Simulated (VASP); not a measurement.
A run of VASP 6.6.1:

File INCAR:

```
PREC = Accurate
ENCUT = 600
EDIFF = 1E-6
ISMEAR = 0
SIGMA = 0.02
LREAL = F
LASPH = T
NELM = 120
ALGO = Normal
ISIF = 2
LWAVE = F
LCHARG = F
GGA = PE
NBANDS = 29
GGA_COMPAT = F
```

File KPOINTS:

```
regular mesh
0
Gamma
  12 12 2
```

Contents of POSCAR:

```
MgCdS
1.0
    4.0885507285     -0.0000000027      0.0000000000
   -2.0442753619      3.5407887968      0.0000000000
    0.0000000000      0.0000000000     13.2861502907
Mg Cd S
2 2 2
Direct
    0.3333333333      0.6666666667      0.2500000000
    0.6666666667      0.3333333333      0.7500000000
    0.0000000000      0.0000000000      0.0000000000
    0.0000000000      0.0000000000      0.5000000000
    0.3333333333      0.6666666667      0.7500000000
    0.6666666667      0.3333333333      0.2500000000
```

Potentials or basis: VASP PAW PBE potentials, release 64 (Mg, Cd, S).

The run is started by

```bash
$ cat potpaw_PBE.64/Mg/POTCAR potpaw_PBE.64/Cd/POTCAR potpaw_PBE.64/S/POTCAR > POTCAR
$ mpirun -np 1 vasp_std > vasp.out
```

Hardware: 1 thread of Oxide Virtual Turin-like Processor, with other jobs on the host.

Problem. How long does it take, and how much memory?

Solution. Wall time 6.7 min on 1 thread of Oxide Virtual Turin-like Processor (shared host), peak memory 0.5 GiB. Counts: scf iterations 14, k points 38.
